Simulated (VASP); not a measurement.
A run of VASP 6.6.1 is set up as follows.

Contents of INCAR:

```
  PREC = Accurate
  ENCUT = 600
  EDIFF = 1E-7
  ISMEAR = 0
  SIGMA = 0.02
  LREAL = F
  LASPH = T
  NELM = 120
  ALGO = Normal
  ISIF = 3
  LWAVE = F
  LCHARG = F
  GGA = PE
  IVDW = 12
  IBRION = 2
  NSW = 100
  EDIFFG = -0.002
  PSTRESS = 350.0
  GGA_COMPAT = F
  NELMIN = 4
```

The input KPOINTS:

```
regular mesh
0
Gamma
  10 10 10
```

POSCAR

```
CaO
1.0
    0.0000000000      2.2368531225      2.2368531225
    2.2368531225      0.0000000000      2.2368531225
    2.2368531225      2.2368531225      0.0000000000
Ca O
1 1
Direct
    0.0000000000      0.0000000000      0.0000000000
    0.5000000000      0.5000000000      0.5000000000
```

Potentials or basis: VASP PAW PBE potentials, release 64 (Ca_sv, O).

The run is started by

```console
$ cat potpaw_PBE.64/Ca_sv/POTCAR potpaw_PBE.64/O/POTCAR > POTCAR
$ mpirun -np 1 vasp_std > vasp.out
```

**Question.** Predict the relaxed cell.

**Answer.** a = 3.169 Å, b = 3.169 Å, c = 3.169 Å, α = 60.00°, β = 60.00°, γ = 60.00°.

**Question.** Estimate the space group after relaxing (to 0.1 Å).

**Answer.** Fm-3m (No. 225).

**Question.** Estimate the dispersion energy per atom.

**Answer.** -0.338 eV.

**Question.** What does it give for the band gap on the k mesh?

**Answer.** 3.45 eV (least direct gap 3.73 eV).

Final structure:
```
Ca O
1.0
     0.00000    2.24083    2.24083
     2.24083    0.00000    2.24083
     2.24083    2.24083    0.00000
Ca O
1 1
Direct
  0.00000 0.00000 0.00000
  0.50000 0.50000 0.50000
```

Caveat: the cell is relaxed towards a set pressure, so the run minimises the enthalpy, not the energy. As with any semilocal functional, this PBE gap is likely too small.

Time and hardware: the PBE+D3(BJ) cell relaxation behind this (2 atoms in its input) took 65 s of wall time on one MPI rank of Intel Xeon 8259CL. The host was shared, so the time is rough.
